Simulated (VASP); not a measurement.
Crystal: SnSe2.

```
Sn Se
1.0
     3.80193    0.00000    0.00000
    -1.90097    3.29257    0.00000
     0.00000    0.00000    6.46042
Sn Se
1 2
Direct
  0.00000 0.00000 0.00000
  0.33333 0.66667 0.24115
  0.66667 0.33333 0.75885
```

* Program: VASP 6.6.1
* Task: relaxation of shape and atoms at fixed volume
* Functional: r2SCAN
* Potentials or basis: VASP PAW PBE potentials, release 64 (Sn_d, Se)
* Cutoff: 600 eV
* k mesh: 9 × 9 × 4
* Occupations: gaussian, width 0.02 eV
* Spin: no spin polarisation

At the start: pressure 2.2 GPa; volume 26.96 Å³/atom.

How do energy, volume and symmetry change on relaxing?

Over 5 steps the energy falls by 4.5 meV/atom; space group P-3m1 (No. 164, to 0.1 Å) before and after.

The path:
```csv
step,energy change (eV),largest force (eV/Å),pressure (GPa),volume (Å³)
1,0.0000,0.3026,2.17,80.87
2,-0.0068,0.1518,1.60,80.87
3,-0.0095,0.0266,0.94,80.87
4,-0.0127,0.0150,0.67,80.87
5,-0.0134,0.0072,0.47,80.87
```

Final structure:
```
CELL_PARAMETERS angstrom
3.83336 0.00000 0.00000
-1.91668 3.31979 0.00000
0.00000 0.00000 6.35490
ATOMIC_POSITIONS crystal
Sn 0.00000 0.00000 0.00000
Se 0.33333 0.66667 0.24791
Se 0.66667 0.33333 0.75209
```

Caveat: the PAW data sets were made with another functional, which shifts forces and pressure a little.

Run time: the r2SCAN cell relaxation behind this (3 atoms in its input) took 10 min of wall time on one MPI rank of Intel Xeon Platinum 8488C (Sapphire Rapids). Launch command: `mpirun -np 1 vasp_std > vasp.out`. The host was shared with other jobs, which can slow a run.
